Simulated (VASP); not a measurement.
Set up this calculation in VASP 6.6.1, as the native input.

| Item | Value |
| --- | --- |
| Task | single point |
| Functional | PBEsol |
| Potentials or basis | VASP PAW PBE potentials, release 64 (Zn, S) |
| Cutoff | 500 eV |
| k mesh | 6 × 6 × 6 |
| Occupations | methfessel-paxton, width 0.05 eV |
| Spin | no spin polarisation |
| Dipole correction | no |
| Further INCAR settings | ALGO = Normal; EDIFF = 1e-06; NBANDS = 46 |

The structure of ZnS lies in POSCAR:

```
ZnS
1.0
    4.8220645599      0.1224721073     -0.4871902038
   -0.1224721073     -4.9871316487      0.1868003315
    0.4871902038      0.1868003315     -5.1990150072
Zn S
4 4
Direct
   -0.0391642117     -0.0225183705     -0.0194001572
    0.5087738252      0.4973951772     -0.0271786372
    0.4447380288     -0.0353428213      0.5346331973
    0.0485161097      0.5248641812      0.4921569536
    0.7696408169      0.7495409763      0.7669444207
    0.2700820915      0.2538201043      0.7801620119
    0.2429577441      0.7484830888      0.2231924417
    0.7544555954      0.2837576641      0.2494897692
```

These files were run (other wordings do the same):

INCAR

```
ALGO     = Normal         # electronic algorithm
EDIFF    = 1E-6           # SCF threshold, eV
ENCUT    = 500            # plane-wave cutoff, eV
GGA      = PS             # functional
GGA_COMPAT= F            
ISIF     = 2              # what is computed and relaxed
ISMEAR   = 1              # smearing method
LASPH    = T              # aspherical terms in the spheres
LCHARG   = F              # write CHGCAR
LREAL    = F              # projectors in reciprocal space
LWAVE    = F              # write WAVECAR
NBANDS   = 46             # bands
NELM     = 120            # most SCF steps
PREC     = Accurate       # precision mode
SIGMA    = 0.05           # smearing width, eV
```

KPOINTS

```
k-points
0
Gamma
  6 6 6
```

Potentials or basis: VASP PAW PBE potentials, release 64 (Zn, S).

Command:

```console
$ cat potpaw_PBE.64/Zn/POTCAR potpaw_PBE.64/S/POTCAR > POTCAR
$ mpirun -np 1 vasp_std > vasp.out
```

Results of the run:

The pressure is 39.3 GPa and the largest force is 6.738 eV/Å. The band gap on the k mesh is 0.24 eV.

Caveat: the cell stands under pressure; semilocal functionals underestimate gaps, and a narrow one can read as zero; the PAW data sets were made with another functional, which shifts forces and pressure a little.

Wall time 13 min on 1 thread of Intel Xeon 8259CL, with other jobs on the host, peak memory 0.53 GiB.
